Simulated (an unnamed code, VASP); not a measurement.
HfIn4SiO6 in VASP and in the unnamed code

The input POSCAR:

```
HfIn4SiO6
1.0
    2.7158500000     -4.7035700000      0.0083300000
    2.7158500000      4.7035700000      0.0083300000
   -1.8791500000      0.0000000000      7.4012700000
Hf In Si O
1 4 1 6
Direct
    0.7883500000      0.2116500000      0.0000000000
    0.6217500000      0.3782500000      0.5000000000
    0.4550200000      0.5449800000      0.0000000000
    0.2840700000      0.7159300000      0.5000000000
    0.9581400000      0.0418600000      0.5000000000
    0.1216800000      0.8783200000      0.0000000000
    0.0621900000      0.1141500000      0.8666600000
    0.8858500000      0.9378100000      0.1333400000
    0.7949000000      0.5378400000      0.8666300000
    0.4621600000      0.2051000000      0.1333700000
    0.1535200000      0.6287900000      0.1333300000
    0.3712100000      0.8464800000      0.8666700000
```

Contents of INCAR.step1:

```
ALGO = Normal
EDIFF = 1E-5
ENCUT = 520
GGA = PE
ISIF = 2
ISMEAR = -1
KPAR = 4
LASPH = True
LREAL = False
LWAVE = True
NBANDS = 63
NELM = 100
PREC = Accurate
SIGMA = 0.05
```

File INCAR.step2:

```
ALGO = Normal
EDIFF = 1E-6
ENCUT = 520
GGA = PE
HFSCREEN = 0.2079
ISIF = 2
ISMEAR = -1
ISTART = 1
KPAR = 4
LASPH = True
LCHARG = True
LHFCALC = True
LREAL = False
LVHAR = True
LWAVE = False
NBANDS = 63
NELM = 100
PREC = Accurate
PRECFOCK = Fast
SIGMA = 0.05
```

File KPOINTS:

```
k-points
0
Gamma
  3 3 2
```

The input input.yaml:

```yaml
crystal:
  lattice:
    - [2.71585, -4.70357, 0.00833]
    - [2.71585, 4.70357, 0.00833]
    - [-1.87915, 0.0, 7.40127]
  atoms:
    - { symbol: Hf, position: [0.78835, 0.21165, 0.0] }
    - { symbol: In, position: [0.62175, 0.37825, 0.5] }
    - { symbol: In, position: [0.45502, 0.54498, 0.0] }
    - { symbol: In, position: [0.28407, 0.71593, 0.5] }
    - { symbol: In, position: [0.95814, 0.04186, 0.5] }
    - { symbol: Si, position: [0.12168, 0.87832, 0.0] }
    - { symbol: O, position: [0.06219, 0.11415, 0.86666] }
    - { symbol: O, position: [0.88585, 0.93781, 0.13334] }
    - { symbol: O, position: [0.7949, 0.53784, 0.86663] }
    - { symbol: O, position: [0.46216, 0.2051, 0.13337] }
    - { symbol: O, position: [0.15352, 0.62879, 0.13333] }
    - { symbol: O, position: [0.37121, 0.84648, 0.86667] }
hamiltonian:
  xc: hse06
  pseudopotentials: { kind: paw }
kpoints:
  mp_grid: { grid: [3, 3, 2] }
scf:
  occupations: { method: fermi_dirac, width: 0.05 }
output:
  forces: true
  stress: true
  eigenvalues: true
```

Alike in both runs: task single point; functional HSE06; k mesh 3 × 3 × 2; occupations fermi-dirac, width 0.05 eV; no spin polarisation.

|  | VASP | unnamed code |
| --- | --- | --- |
| version | VASP 6.6.1 | unnamed code |
| potentials or method | VASP PAW PBE potentials, release 64 (Hf_pv, In_d, Si, O) | unnamed-code PAW |
| plane-wave cutoff (eV) | 520 | 420 |
| valence electrons in the cell | 102 | 118 |

VASP gave:

| Item | Value |
| --- | --- |
| gap on the k mesh at the Fermi level (eV) | none |
| pressure (GPa) | -4.8 |
| traceless stress, the component that is largest in VASP (GPa) | 1.80 |
| rms of the force components (eV/Å) | 0.272 |

Task: What did the unnamed code give for the same quantities?

Result: gap on the k mesh at the Fermi level (eV): none; pressure (GPa): -4.2; traceless stress, the component that is largest in VASP (GPa): 1.61; rms of the force components (eV/Å): 0.250.

Atom by atom the forces differ by 0.073 eV/Å (rms over components). A gap of «none» marks a metal or a gap that the smearing closes. VASP's potentials hold 102 valence electrons a cell and the unnamed code's 118, so a difference there can come from the potentials and not from the codes.

The k mesh is coarse, so the values compare programs but aren't converged. Spin-orbit coupling is off throughout.

Cost of the runs:

|  | VASP | unnamed code |
| --- | --- | --- |
| wall time | not given | 45 s |
| run on | 4 cores (one MPI rank each) | 8 threads |
| processor | Intel Xeon Platinum 8259CL (Skylake/Cascade Lake) | AMD EPYC 7R13 (Zen 3) |
| launch command | `mpirun -np 4 vasp_std > vasp.out` | `dft run input.yaml --threads 8 --pin off --max-ram 20480MiB --backend cpu --events-out ev --progress --plain --runs-dir out` |

Each time is that of a single run on a shared host, so it is rough. A time includes anything else that the run computed. The unnamed code was a development build.
